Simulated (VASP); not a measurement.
# ZnO in VASP: further runs

ZnO is run at these levels: revPBE; tasks: single point.

All numbers are computed with VASP 6.6.1; they aren't measurements. Logs are shortened: lines on timing, memory, paths and dates and some standing lists are left out, and cuts for length are marked.

### 1 The cell of the first run

The cell holds layers a few Å apart, 4 atoms: a = 3.249 Å, b = 3.249 Å, c = 8.206 Å, α = 90.00°, β = 90.00°, γ = 120.00°.

### 2 Single point, revPBE

INCAR reads:

```
SYSTEM = ZnO
PREC     = Accurate       ! precision mode
ENCUT    = 520            ! plane-wave cutoff, eV
EDIFF    = 1E-6           ! SCF threshold, eV
ISMEAR   = 0              ! smearing method
SIGMA    = 0.02           ! smearing width, eV
LREAL    = .FALSE.        ! projectors in reciprocal space
LASPH    = .TRUE.         ! aspherical terms in the spheres
NELM     = 120            ! most SCF steps
ALGO     = Normal         ! electronic algorithm
ISIF     = 2              ! what is computed and relaxed
LWAVE    = .FALSE.        ! write WAVECAR
LCHARG   = .TRUE.         ! write CHGCAR
GGA      = RE             ! functional
LELF     = .TRUE.         ! ELF
LVHAR    = .TRUE.       
NBANDS   = 26             ! bands
GGA_COMPAT= .FALSE.      
NELMDL   = -8
```

KPOINTS reads:

```
Automatic mesh
0
G
  5 5 3
  0 0 0
```

POSCAR reads:

```
ZnO
1.0
    3.2493080000      0.0000000000      0.0000000000
   -1.6246540000      2.8139830000      0.0000000000
    0.0000000000      0.0000000000      8.2057090000
Zn O
2 2
Direct
    0.3333333333      0.6666666667      0.3172004394
    0.6666666667      0.3333333333      0.0000000000
    0.6666666667      0.3333333333      0.2404442770
    0.3333333333      0.6666666667      0.5576447164
```

Potentials or basis: VASP PAW PBE potentials, release 64 (Zn, O).

Started as:

```bash
$ cat potpaw_PBE.64/Zn/POTCAR potpaw_PBE.64/O/POTCAR > POTCAR
$ mpirun -np 1 vasp_std > vasp.out
```

OUTCAR:

```text
SYSTEM = ZnO
   PREC = Accurate
   ENCUT = 520
   EDIFF = 1E-6
   ISMEAR = 0
   LREAL = .FALSE.
   LASPH = .TRUE.
   NELM = 120
   ISIF = 2
   GGA = RE
   NELMDL = -8

 ion  position               nearest neighbor table
   1  0.333  0.667  0.317-   4 1.97   3 1.98   3 1.98   3 1.98
   2  0.667  0.333  0.000-   3 1.97
   3  0.667  0.333  0.240-   2 1.97   1 1.98   1 1.98   1 1.98
   4  0.333  0.667  0.558-   1 1.97

  LATTYP: Found a hexagonal cell.
 ALAT       =     3.2493080000
 C/A-ratio  =     2.5253712483

  Lattice vectors:

 A1 = (   3.2493080000,   0.0000000000,   0.0000000000)
 A2 = (  -1.6246540000,   2.8139830000,   0.0000000000)
 A3 = (   0.0000000000,   0.0000000000,   8.2057090000)

Analysis of symmetry for initial positions (statically):
=====================================================================
 Subroutine PRICEL returns:
 Original cell was already a primitive cell.

 Routine SETGRP: Setting up the symmetry group for a
 hexagonal supercell.

 Subroutine GETGRP returns: Found  6 space group operations
 (whereof  6 operations were pure point group operations)
 out of a pool of 24 trial point group operations.

The static configuration has the point symmetry C_3v.

Analysis of symmetry for dynamics (positions and initial velocities):
=====================================================================
 Subroutine PRICEL returns:
 Original cell was already a primitive cell.

 Routine SETGRP: Setting up the symmetry group for a
 hexagonal supercell.

 Subroutine GETGRP returns: Found  6 space group operations
 (whereof  6 operations were pure point group operations)
 out of a pool of 24 trial point group operations.

The dynamic configuration has the point symmetry C_3v.

 Subroutine INISYM returns: Found  6 space group operations
 (whereof  6 operations are pure point group operations),
 and found     1 'primitive' translations

----------------------------------------------------------------------------------------

                                     Primitive cell

  volume of cell :      75.0289

  direct lattice vectors                    reciprocal lattice vectors
     3.249308000  0.000000000  0.000000000     0.307757836  0.177684087  0.000000000
    -1.624654000  2.813983000  0.000000000     0.000000000  0.355368174  0.000000000
     0.000000000  0.000000000  8.205709000     0.000000000  0.000000000  0.121866374

  length of vectors
     3.249308000  3.249307764  8.205709000     0.355368148  0.355368174  0.121866374

  position of ions in fractional coordinates (direct lattice)
     0.333333333  0.666666667  0.317200439
     0.666666667  0.333333333  0.000000000
     0.666666667  0.333333333  0.240444277
     0.333333333  0.666666667  0.557644716

  ion indices of the primitive-cell ions
   primitive index   ion index
                 1           1
                 2           2
                 3           3
                 4           4

----------------------------------------------------------------------------------------

 KPOINTS: Automatic mesh

Automatic generation of k-mesh.
 Grid dimensions read from file:
 generate k-points for:    5    5    3

 Generating k-lattice:

  Cartesian coordinates                     Fractional coordinates (reciprocal lattice)
     0.061551567  0.035536817  0.000000000     0.200000000 -0.000000000  0.000000000
     0.000000000  0.071073635  0.000000000     0.000000000  0.200000000  0.000000000
     0.000000000  0.000000000  0.040622125     0.000000000  0.000000000  0.333333333

  Length of vectors
     0.071073630  0.071073635  0.040622125

  Shift w.r.t. Gamma in fractional coordinates (k-lattice)
     0.000000000  0.000000000  0.000000000

 Subroutine IBZKPT returns following result:
 ===========================================

 Found     12 irreducible k-points:

 Following reciprocal coordinates:
            Coordinates               Weight
  0.000000  0.000000  0.000000      1.000000
  0.200000 -0.000000  0.000000      6.000000
  0.400000 -0.000000  0.000000      6.000000
  0.200000  0.200000  0.000000      6.000000
  0.400000  0.200000  0.000000      6.000000
  0.000000  0.000000  0.333333      2.000000
  0.200000 -0.000000  0.333333      6.000000
  0.000000  0.200000  0.333333      6.000000
  0.400000 -0.000000  0.333333      6.000000
  0.000000  0.400000  0.333333      6.000000
  0.200000  0.200000  0.333333     12.000000
  0.400000  0.200000  0.333333     12.000000
   k-points           NKPTS =     12   k-points in BZ     NKDIM =     12   number of bands    NBANDS=     26
   number of dos      NEDOS =    301   number of ions     NIONS =      4
   total plane-waves  NPLWV =  36864
   dimension x,y,z NGX =    24 NGY =   24 NGZ =   64
   dimension x,y,z NGXF=    48 NGYF=   48 NGZF=  128
   ions per type =               2   2
   NGX,Y,Z   is equivalent  to a cutoff of  12.28, 12.28, 12.97 a.u.
   NGXF,Y,Z  is equivalent  to a cutoff of  24.56, 24.56, 25.93 a.u.
 SYSTEM =  ZnO
   PREC   = accura    normal or accurate (medium, high low for compatibility)
   ISTART =      0    job   : 0-new  1-cont  2-samecut
   ICHARG =      2    charge: 1-file 2-atom 10-const
   ISPIN  =      1    spin polarized calculation?
   LNONCOLLINEAR =      F non collinear calculations
   LSORBIT =      F    spin-orbit coupling
   LASPH  =      T    aspherical Exc in radial PAW
   ENCUT  =  520.0 eV  38.22 Ry    6.18 a.u.   6.04  6.04 15.26*2*pi/ulx,y,z
   NELM   =    120;   NELMIN=  2; NELMDL= -8     # of ELM steps
   EDIFF  = 0.1E-05   stopping-criterion for ELM
   LREAL  =      F    real-space projection
   EDIFFG = 0.1E-04   stopping-criterion for IOM
   NSW    =      0    number of steps for IOM
   IBRION =     -1    ionic relax: 0-MD 1-quasi-New 2-CG
   NFREE  =      0    steps in history (QN), initial steepest desc. (CG)
   ISIF   =      2    stress and relaxation
   ISYM   =      2    0-nonsym 1-usesym 2-fastsym
   POTIM  = 0.5000    time-step for ionic-motion
   TEBEG  =    0.0;   TEEND  =   0.0 temperature during run
   PSTRESS=    0.0 pullay stress
   NELECT =      36.0000    total number of electrons
   NUPDOWN=      -1.0000    fix difference up-down
   EMIN   =  10.00;   EMAX   =-10.00  energy-range for DOS
   EFERMI =   0.00;   METHOD = LEGACY
   ISMEAR =     0;   SIGMA  =   0.02  broadening in eV -4-tet -1-fermi 0-gaus
   EFERMI_NEDOS =   21; number of points for ismear=-14 and -15
   IALGO  =     38    algorithm
   IMIX   =      4    mixing-type and parameters
     AMIX     =   0.40;   BMIX     =  1.00
     AMIX_MAG =   1.60;   BMIX_MAG =  1.00
  volume/ion in A,a.u.               =      18.76       126.58
  Fermi-wavevector in a.u.,A,eV,Ry     =   1.281640  2.421949 22.348957  1.642602
  Thomas-Fermi vector in A             =   2.413998
   LORBIT       =      0    0 simple, 1 ext, 2 COOP (PROOUT), +10 PAW based schemes
   GGA     = RE    functional components
   LHFCALC =     F    Hartree Fock is set to
   AEXX    =    0.0000 exact exchange contribution
   IVDW    =     0    specifies the selected vdW correction
   LEPSILON=     F    determine dielectric tensor
   LRPA    =     F    only Hartree local field effects (RPA)
 non-spin polarized calculation
 Gauss-broadening in eV      SIGMA  =   0.02
  energy-cutoff  :      520.00
  volume of cell :       75.03
 maximum number of plane-waves:      2048
   NGX = 13   NGY = 13   NGZ = 31

 number of electron      36.0000042 magnetization

 Free energy of the ion-electron system (eV)
  ---------------------------------------------------
  ext. energy  EPLUGINS =         0.00000000
  ---------------------------------------------------
  free energy    TOTEN  =       -11.31882966 eV

  energy without entropy =      -11.31712807  energy(sigma->0) =      -11.31797887

 E-fermi :  -1.2793     XC(G=0):  -8.3956

 val. band max:       -1.2924974810   @ k =   0.2000   0.2000   0.0000
 cond. band min:      -1.2046440897   @ k =   0.4000  -0.0000   0.3333
 fundamental gap:      0.0878533913
 Fermi energy:        -1.2792581004

 k-point     1 :       0.0000    0.0000    0.0000
  band No.  band energies     occupation
      1     -19.7098      2.00000
      2     -17.0591      2.00000
      3      -7.9813      2.00000
      4      -7.6561      2.00000
      5      -7.6561      2.00000
      6      -7.6053      2.00000
[... 18 lines left out ...]
     25      11.2407      0.00000
     26      11.7630      0.00000

 k-point     2 :       0.2000   -0.0000    0.0000
  band No.  band energies     occupation
      1     -19.5636      2.00000
      2     -16.9763      2.00000
      3      -7.9175      2.00000
      4      -7.7620      2.00000
      5      -7.7027      2.00000
      6      -7.5961      2.00000
[... 18 lines left out ...]
     25       9.8880      0.00000
     26      10.6425      0.00000

 k-point     3 :       0.4000   -0.0000    0.0000
  band No.  band energies     occupation
      1     -19.3163      2.00000
      2     -16.8376      2.00000
      3      -7.9895      2.00000
      4      -7.8127      2.00000
      5      -7.7586      2.00000
      6      -7.5779      2.00000
[... 18 lines left out ...]
     25       9.3691      0.00000
     26      10.5073      0.00000

 k-point     4 :       0.2000    0.2000    0.0000
  band No.  band energies     occupation
      1     -19.3656      2.00000
      2     -16.8646      2.00000
      3      -7.8721      2.00000
      4      -7.8278      2.00000
      5      -7.7163      2.00000
      6      -7.5982      2.00000
[... 18 lines left out ...]
     25      10.1549      0.00000
     26      11.1074      0.00000
[... 148 lines left out ...]
      1     -19.3163      2.00000
      2     -16.8377      2.00000
      3      -7.9881      2.00000
      4      -7.8127      2.00000
      5      -7.7600      2.00000
      6      -7.5777      2.00000
[... 18 lines left out ...]
     25       9.4213      0.00000
     26      10.1305      0.00000

 k-point    11 :       0.2000    0.2000    0.3333
  band No.  band energies     occupation
      1     -19.3658      2.00000
      2     -16.8649      2.00000
      3      -7.8716      2.00000
      4      -7.8280      2.00000
      5      -7.7164      2.00000
      6      -7.5978      2.00000
[... 18 lines left out ...]
     25       9.4582      0.00000
     26      11.2559      0.00000

 k-point    12 :       0.4000    0.2000    0.3333
  band No.  band energies     occupation
      1     -19.2401      2.00000
      2     -16.7939      2.00000
      3      -7.8927      2.00000
      4      -7.7704      2.00000
      5      -7.7338      2.00000
      6      -7.6258      2.00000
[... 18 lines left out ...]
     25       8.7395      0.00000
     26      10.2826      0.00000

------------------------ aborting loop because EDIFF is reached ----------------------------------------

  FORCE on cell =-STRESS in cart. coord.  units (eV):
  Direction    XX          YY          ZZ          XY          YZ          ZX
  --------------------------------------------------------------------------------------
  -------------------------------------------------------------------------------------
  Total       -0.2983534     -0.2983533     -0.9809115      0.0000000      0.0000000     -0.0000000
  in kB       -6.3710809     -6.3710797    -20.9465236      0.0000000      0.0000000     -0.0000000
  external PRESSURE =     -11.2295614 kB  Pullay stress =       0.0000000 kB

 VOLUME and BASIS-vectors are now :
 -----------------------------------------------------------------------------
  energy-cutoff  :      520.00
  volume of cell :       75.03
      direct lattice vectors                 reciprocal lattice vectors
     3.249308000  0.000000000  0.000000000     0.307757836  0.177684087  0.000000000
    -1.624654000  2.813983000  0.000000000     0.000000000  0.355368174  0.000000000
     0.000000000  0.000000000  8.205709000     0.000000000  0.000000000  0.121866374

 POSITION                                       TOTAL-FORCE (eV/Angst)
 -----------------------------------------------------------------------------------
     -0.00000      1.87599      2.60285         0.000000      0.000000      1.794952
      1.62465      0.93799      0.00000        -0.000000      0.000000     -0.452459
      1.62465      0.93799      1.97302         0.000000      0.000000     -0.799115
     -0.00000      1.87599      4.57587        -0.000000      0.000000     -0.543378
 -----------------------------------------------------------------------------------
    total drift:                                0.000001      0.000001      0.000154

  FREE ENERGIE OF THE ION-ELECTRON SYSTEM (eV)
  ---------------------------------------------------
  free  energy   TOTEN  =       -11.3188296617 eV

  energy  without entropy=      -11.3171280727  energy(sigma->0) =      -11.31797887
```

Wall time 15 s (1 thread of Intel Xeon 6975P-C (Granite Rapids), shared host); peak memory 0.18 GiB.

What came out:

| Quantity | Value |
| --- | --- |
| Free energy | -11.3188 eV |
| Largest force | 1.795 eV/Å |
| Band gap on the k mesh | zero (bands 18 and 19 overlap by 0.30 eV) |

Forces in eV/Å, atoms in the order of the input:
```
Zn   0.000  0.000  1.795
Zn   0.000  0.000 -0.452
O    0.000  0.000 -0.799
O    0.000  0.000 -0.543
```

Levels at points of the mesh, in eV from the Fermi level:
```csv
k point,band 15,band 16,band 17,band 18,band 19,band 20,band 21,band 22
"(0.00, 0.00, 0.00)",-1.03,-1.03,-0.70,0.28,0.28,2.76,5.71,9.25
```

Caveat: the k points lie up to 0.45 Å⁻¹ apart; the PAW data sets were made with another functional, which shifts forces and pressure a little.

### 3 Single point, revPBE

This run uses another cell than the first one.

INCAR reads:

```
ALGO     = Normal         # electronic algorithm
EDIFF    = 1E-6           # SCF threshold, eV
ENCUT    = 520            # plane-wave cutoff, eV
GGA      = RE             # functional
GGA_COMPAT= False        
ISIF     = 2              # what is computed and relaxed
ISMEAR   = 0              # smearing method
LASPH    = True           # aspherical terms in the spheres
LCHARG   = True           # write CHGCAR
LELF     = True           # ELF
LREAL    = False          # projectors in reciprocal space
LVHAR    = True         
LWAVE    = False          # write WAVECAR
NBANDS   = 26             # bands
NELM     = 120            # most SCF steps
NELMDL   = -8           
PREC     = Accurate       # precision mode
SIGMA    = 0.02           # smearing width, eV
```

KPOINTS reads:

```
k-points
0
Gamma
  5 5 3
```

POSCAR reads:

```
ZnO
1.0
    3.2493080000      0.0000000000      0.0000000000
   -1.6246540000      2.8139830000      0.0000000000
    0.0000000000      0.0000000000     10.2057090000
Zn O
2 2
Direct
    0.3333333333      0.6666666667      0.2550390669
    0.6666666667      0.3333333333      0.0000000000
    0.6666666667      0.3333333333      0.1933247135
    0.3333333333      0.6666666667      0.4483637803
```

Potentials or basis: VASP PAW PBE potentials, release 64 (Zn, O).

Started as:

```bash
$ cat potpaw_PBE.64/Zn/POTCAR potpaw_PBE.64/O/POTCAR > POTCAR
$ mpirun -np 1 vasp_std > vasp.out
```

Wall time 28 s (1 thread of Intel Xeon 6975P-C (Granite Rapids), shared host); peak memory 0.2 GiB.

It converged, with:

```
Free energy            : -11.1446 eV
Largest force          : 1.798 eV/Å
Band gap on the k mesh : zero (bands 18 and 19 overlap by 0.29 eV)
```

Forces in eV/Å, atoms in the order of the input:
```
Zn   0.000  0.000  1.798
Zn   0.000  0.000 -0.322
O    0.000  0.000 -0.803
O    0.000  0.000 -0.672
```

Levels at points of the mesh, in eV from the Fermi level:
```tsv
k point	band 14	band 15	band 16	band 17	band 18	band 19	band 20	band 21	band 22	band 23
(0.00, 0.00, 0.00)	-2.49	-0.96	-0.96	-0.42	0.29	0.29	2.49	5.40	8.43	8.68
```

Caveat: the k points lie up to 0.45 Å⁻¹ apart; the PAW data sets were made with another functional, which shifts forces and pressure a little.
